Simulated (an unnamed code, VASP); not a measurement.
**MoS2: VASP beside the unnamed code**

```
Mo S
1.0
     1.57647    0.91018    5.99653
    -1.57647    0.91018    5.99653
     0.00000   -1.82036    5.99653
Mo S
1 2
Direct
  0.97690 0.97690 0.07069
  0.75356 0.75356 0.75356
  0.57972 0.57972 0.57972
```

Change from the starting cell: all Mo atoms moved +0.225 Å, as atom 1 towards its neighbour atom 2 (S) at 2.399 Å.

Alike in both runs: task single point; functional PBE; dispersion D3(BJ); k mesh 12 × 12 × 12; occupations gaussian, width 0.05 eV; no spin polarisation.

```csv
,VASP,unnamed code
version,VASP 6.6.1,unnamed code
potentials or method,"VASP PAW PBE potentials, release 64 (Mo_sv, S)","scalar-relativistic, plane waves, PAW"
plane-wave cutoff (eV),520,420
valence electrons in the cell,26,26
```

|  | VASP | unnamed code | unnamed code less VASP |
| --- | --- | --- | --- |
| gap on the k mesh at the Fermi level (eV) | 0.33 | 0.31 | -0.017 |
| least direct gap on the mesh (eV) | 1.04 | 1.02 | -0.012 |
| pressure (GPa) | 4.0 | 4.2 | +0.16 |
| traceless stress, the component that is largest in VASP (GPa) | -4.68 | -4.74 | -0.052 |
| rms of the force components (eV/Å) | 2.431 | 2.438 | +0.0067 |

Atom by atom the forces differ by 0.011 eV/Å (rms over components).

Cost of the runs:

- unnamed code: 16 s of wall time on 1 thread of an Intel Xeon 6975P-C (Granite Rapids), started by `dft run input.yaml --threads 1 --pin off --max-ram 2560MiB --backend cpu --events-out ev --progress --plain --runs-dir out`.

Each time is that of a single run on a shared host, so it is rough. A time includes anything else that the run computed. The unnamed code was a development build.
